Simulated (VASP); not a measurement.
Runs of VASP 6.6.1 on Si. The structure is that of space group I4/mmm (No. 139), or close to it. The cells are those of the table. 

```tsv
cell	gap on the mesh (eV)	pressure (GPa)	largest force (eV/Å)
a = 5.062 Å, angles 98.6, 98.6, 134.5°, 4 atoms	none	(a)	0.22
a = 5.119 Å, angles 99.7, 99.7, 131.6°, 4 atoms	none	-6.4	0.68
a = 5.109 Å, angles 99.5, 99.5, 132.1°, 4 atoms	none	-5.8	0.63
a = 4.991 Å, angles 97.2, 97.2, 138.6°, 4 atoms	none	(b)	1.10
a = 5.100 Å, angles 99.3, 99.3, 132.6°, 4 atoms	none	-5.2	0.56
```

Alike in all rows: task single point; level LDA; potentials or basis VASP PAW LDA potentials, release 64 (Si); no spin polarisation; k mesh 10 × 10 × 10; cutoff (eV) 520; smearing gaussian 0.03 eV.

Q: Fill in the values left out.

A: (a) -2.1; (b) 9.2.

Caveats: semilocal functionals underestimate gaps, and a narrow one can read as zero; the stress differs along the axes, from -15 to -2 GPa (at least some runs); the stress differs along the axes, from -14 to -2 GPa (at least some runs); the stress differs along the axes, from 3 to 21 GPa (at least some runs); forces of over 1 eV/Å act on the atoms, so gaps and moduli don't describe the material at rest (at least some runs); the stress differs along the axes, from -12 to -2 GPa (at least some runs).

A gap of «none» marks levels without a gap at the run's occupations.

Timing: 5 timed runs behind this (LDA single point; inputs of 4 atoms) took 54 to 71 s of wall time each (median 69 s), on one MPI rank of Intel Xeon 6975P-C (Granite Rapids). Launch command: `mpirun -np 1 vasp_std > vasp.out`. The hosts were shared with other jobs, which can slow a run.
